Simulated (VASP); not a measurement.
Write the native input for VASP 6.6.1 that does the following.

```yaml
Task: single point
Functional: r2SCAN
Potentials_or_basis: VASP PAW PBE potentials, release 64 (V_sv)
Cutoff: 520 eV
k_mesh: 24 × 24 × 24
Occupations: fermi-dirac, width 0.1 eV
Spin: no spin polarisation
Dipole_correction: no
Further_INCAR_settings: ALGO = Normal; EDIFF = 1e-06; NBANDS = 12
```

The system is V.

```xyz
1
Lattice="-1.5305 1.5305 1.5305 1.5305 -1.5305 1.5305 1.5305 1.5305 -1.5305" Properties=species:S:1:pos:R:3 pbc="T T T"
V     0.0000    0.0000    0.0000
```

These files were run (other wordings do the same):

POSCAR

```
V
1.0
   -1.5305338202      1.5305338202      1.5305338202
    1.5305338202     -1.5305338202      1.5305338202
    1.5305338202      1.5305338202     -1.5305338202
V
1
Direct
    0.0000000000      0.0000000000      0.0000000000
```

INCAR.step1

```
PREC = Accurate
ENCUT = 520
ISMEAR = -1
SIGMA = 0.1
LREAL = F
LASPH = T
NELM = 60
NBANDS = 12
GGA = PE
ALGO = Normal
EDIFF = 1E-4
LWAVE = T
LCHARG = F
```

INCAR.step2

```
PREC = Accurate
ENCUT = 520
EDIFF = 1E-6
ISMEAR = -1
SIGMA = 0.1
LREAL = F
LASPH = T
NELM = 60
ALGO = Normal
ISIF = 2
LWAVE = F
LCHARG = T
METAGGA = R2SCAN
LMIXTAU = T
LELF = T
LVHAR = T
NBANDS = 12
ISTART = 1
```

KPOINTS

```
Automatic mesh
0
Gamma
  24 24 24
```

Potentials or basis: VASP PAW PBE potentials, release 64 (V_sv).

Command:

```console
$ cat potpaw_PBE.64/V_sv/POTCAR > POTCAR
$ cp INCAR.step1 INCAR
$ mpirun -np 1 vasp_std > vasp.out
$ cp INCAR.step2 INCAR
$ mpirun -np 1 vasp_std > vasp.out
```

Results of the run:

```yaml
Pressure: -12.2 GPa
Band_gap_on_the_k_mesh: zero (an odd number of electrons rules out a gap without spin polarisation)
```

Caveat: the cell stands under tension; the PAW data sets were made with another functional, which shifts forces and pressure a little.

Wall time 2.8 min on 1 thread of Intel Xeon 8481C, with other jobs on the host, peak memory 0.18 GiB.
